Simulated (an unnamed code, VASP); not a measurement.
## Two plane-wave programs on Mg8O9

```xyz
17
Lattice="0.0000 3.8990 3.8990 3.8990 0.0000 3.8990 3.8990 3.8990 0.0000" Properties=species:S:1:pos:R:3 pbc="T T T"
Mg    0.0388   -0.0562    0.0581
Mg    1.8954    2.0584    0.0860
Mg    1.8955   -0.0287    2.1724
Mg    3.8832    1.8937    2.0075
Mg   -0.0918    1.8936    2.0077
Mg    1.8952    3.8151    1.8421
Mg    1.8956    1.7274    3.9294
Mg    3.7515    3.8430    3.9569
O     1.8955    1.8931    2.0077
O     3.8449    3.8430    2.0076
O     3.8448    1.8936    3.9569
O     5.7944    3.8421    3.9569
O     1.8954    4.3152    3.4846
O     3.8452    5.7921    3.9572
O     3.8452    3.8434    5.9062
O     5.7947    5.7929    5.9066
O     5.7941    7.2688    4.4290
```

Alike in both runs: functional LDA; k mesh 2 × 2 × 2; occupations fermi-dirac, width 0.05 eV; collinear spin.

The unnamed code relaxed the structure, and its values are those at the end. VASP's run is a single point on that final structure, the one shown.

|  | VASP | unnamed code |
| --- | --- | --- |
| version | VASP 6.6.1 | unnamed code |
| potentials or method | VASP PAW LDA potentials, release 64 (Mg, O), cutoff 520 eV | scalar-relativistic, plane waves, PAW |
| valence electrons in the cell | 70 | 134 |

The unnamed code gave:

* gap on the k mesh at the Fermi level (eV): 5.76
* rms of the force components (eV/Å): 0.006
* net moment per atom (μB): 0.00

Estimate VASP's values.

gap on the k mesh at the Fermi level (eV): 5.76; rms of the force components (eV/Å): 0.085; net moment per atom (μB): 0.00.

LDA's correlation is that of Perdew and Zunger in VASP and of Perdew and Wang (1992) in the unnamed code. VASP's potentials hold 70 valence electrons a cell and the unnamed code's 134, so a difference there can come from the potentials and not from the codes. The unnamed code's warnings: seeded moment not kept.

The k mesh is coarse, so the values compare programs but aren't converged.

Cost of the runs:

|  | unnamed code | VASP |
| --- | --- | --- |
| wall time | 170 s | not given |
| run on | 1 thread | 1 core |
| processor | Arm Neoverse V1 | AMD EPYC 9R45 (Zen 5) |
| launch command | `dft run input.yaml --threads 1 --pin off --max-ram 3072MiB --backend cpu --events-out ev --progress --plain --runs-dir out` | `mpirun -np 1 vasp_std > vasp.out` |

Each run was timed once on a shared host, so it is rough. The unnamed code's time covers its whole relaxation, of 14 steps. The unnamed code was a development build. These times show the scale of the cost.
